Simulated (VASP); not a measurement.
Wanted: the native input for a VASP 6.6.1 run.

| Quantity | Value |
| --- | --- |
| Task | single point |
| Functional | LDA |
| Potentials or basis | VASP PAW LDA potentials, release 64 (Ga_d, P) |
| Cutoff | 400 eV |
| k mesh | 9 × 9 × 1 |
| Occupations | gaussian, width 0.02 eV |
| Spin | no spin polarisation |
| Dipole correction | yes |
| Further INCAR settings | ALGO = Normal; EDIFF = 1e-06; NBANDS = 16; NELMDL = -8 |

The structure of GaP lies in POSCAR:

```
GaP
1.0
    3.7330000000      0.0000000000      0.0000000000
   -1.8665000000      3.2328728323      0.0000000000
    0.0000000000      0.0000000000     28.0000000000
Ga P
1 1
Direct
    0.3333333333      0.6666666667      0.5127500000
    0.6666666667      0.3333333333      0.4872500000
```

The input as run:

INCAR

```
SYSTEM = GaP
PREC = Accurate
ENCUT = 400
EDIFF = 1E-6
ISMEAR = 0
SIGMA = 0.02
LREAL = .FALSE.
LASPH = .TRUE.
NELM = 120
ALGO = Normal
ISIF = 2
LWAVE = .FALSE.
LCHARG = .FALSE.
LDIPOL = .TRUE.
IDIPOL = 3
DIPOL = 0.5 0.5 0.500
NBANDS = 16
GGA_COMPAT = .FALSE.
NELMDL = -8
```

KPOINTS

```
Automatic mesh
0
G
  9 9 1
  0 0 0
```

Potentials or basis: VASP PAW LDA potentials, release 64 (Ga_d, P).

Run with:

```bash
$ cat potpaw_LDA.64/Ga_d/POTCAR potpaw_LDA.64/P/POTCAR > POTCAR
$ mpirun -np 1 vasp_std > vasp.out
```

Results of the run:

```yaml
Largest_force: 0.862 eV/Å
Band_gap_on_the_k_mesh: 1.35 eV (least direct gap 1.85 eV)
```

Run time: 53 s on 1 thread of Intel Xeon 8481C, on a shared host, peak memory 0.27 GiB.
